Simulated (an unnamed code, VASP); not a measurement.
# Two plane-wave programs on H4Os

INCAR

```
PREC     = Accurate       # precision mode
ENCUT    = 600            # plane-wave cutoff, eV
EDIFF    = 1E-6           # SCF threshold, eV
ISMEAR   = 0              # smearing method
SIGMA    = 0.1            # smearing width, eV
LREAL    = F              # projectors in reciprocal space
LASPH    = T              # aspherical terms in the spheres
NELM     = 80             # most SCF steps
ALGO     = Normal         # electronic algorithm
ISIF     = 3              # what is computed and relaxed
LWAVE    = F              # write WAVECAR
LCHARG   = F              # write CHGCAR
GGA      = PE             # functional
IBRION   = 2              # ionic algorithm
NSW      = 90             # ionic steps
EDIFFG   = -0.04          # ionic threshold
```

File KPOINTS:

```
regular mesh
0
Gamma
  4 4 4
```

File POSCAR:

```
H4Os
1.0
    4.1303648600     -4.1303648600      0.0000000000
    4.1303648600      4.1303648600      0.0000000000
    0.0000000000      0.0000000000      3.7967917000
H Os
4 1
Direct
    0.6950000000      0.3050000000      0.0000000000
    0.3050000000      0.6950000000      0.0000000000
    0.8050000000      0.8050000000      0.5000000000
    0.1950000000      0.1950000000      0.5000000000
    0.0000000000      0.0000000000      0.0000000000
```

Input for the unnamed code:

```yaml
crystal:
  lattice:
    - [4.13036486, -4.13036486, 0.0]
    - [4.13036486, 4.13036486, 0.0]
    - [0.0, 0.0, 3.7967917]
  atoms:
    - { symbol: H, position: [0.695, 0.305, 0.0] }
    - { symbol: H, position: [0.305, 0.695, 0.0] }
    - { symbol: H, position: [0.805, 0.805, 0.5] }
    - { symbol: H, position: [0.195, 0.195, 0.5] }
    - { symbol: Os, position: [0.0, 0.0, 0.0] }
basis:
  ecutwfc: 420
kpoints:
  mp_grid: { grid: [4, 4, 4] }
hamiltonian:
  xc: pbe
scf:
  occupations: { method: gaussian, width: 0.1 }
  lower_state_search: "off"
output:
  forces: true
  stress: true
  eigenvalues: true
relax:
  adjacent_minimum: "off"
  f_tol: 0.04
  max_steps: 70
  cell: { stress_tol: 0.4 }
```

Change from the starting cell: ordered vacancies on the cation sites of rutile (Cmmm, No. 65).

Alike in both runs: task relaxation of cell and atoms; functional PBE; k mesh 4 × 4 × 4; occupations gaussian, width 0.1 eV; no spin polarisation.

```csv
,VASP,unnamed code
version,VASP 6.6.1,unnamed code
potentials or method,"VASP PAW PBE potentials, release 64 (H, Os), cutoff 600 eV","scalar-relativistic, plane waves, PAW"
valence electrons in the cell,12,20
```

The unnamed code gave:

| Property | Result |
| --- | --- |
| gap on the k mesh at the Fermi level, each at its own relaxed structure (eV) | none |
| relaxed volume (Å³/atom) | 6.52 |
| relaxed length of the cell vector where the two differ most in proportion (Å) | 3.653 |

Estimate VASP's values.

gap on the k mesh at the Fermi level, each at its own relaxed structure (eV): none; relaxed volume (Å³/atom): 9.37; relaxed length of the cell vector where the two differ most in proportion (Å): 4.763.

A gap of «none» marks a metal or a gap that the smearing closes. One of these differences is far larger than is usual between the two programs; its cause wasn't traced. VASP's potentials hold 12 valence electrons a cell and the unnamed code's 20, so a difference there can come from the potentials and not from the codes.

The k mesh is coarse, so the values compare programs but aren't converged. Neither program's run includes spin-orbit coupling. Noted on VASP's run: the volume moved by over 15 %.

How long it took:

|  | unnamed code | VASP |
| --- | --- | --- |
| wall time | 56 s | not given |
| run on | 1 thread | 1 core |
| processor | Arm Neoverse V2 | Intel Xeon Platinum 8375C (Ice Lake) |
| launch command | `dft run input.yaml --threads 1 --pin off --max-ram 2048MiB --backend cpu --events-out ev --progress --plain --runs-dir out` | `mpirun -np 1 vasp_std > vasp.out` |

Each run was timed once on a shared host, so it is rough. The unnamed code's time covers its whole relaxation, of 26 steps. The unnamed code was a development build.
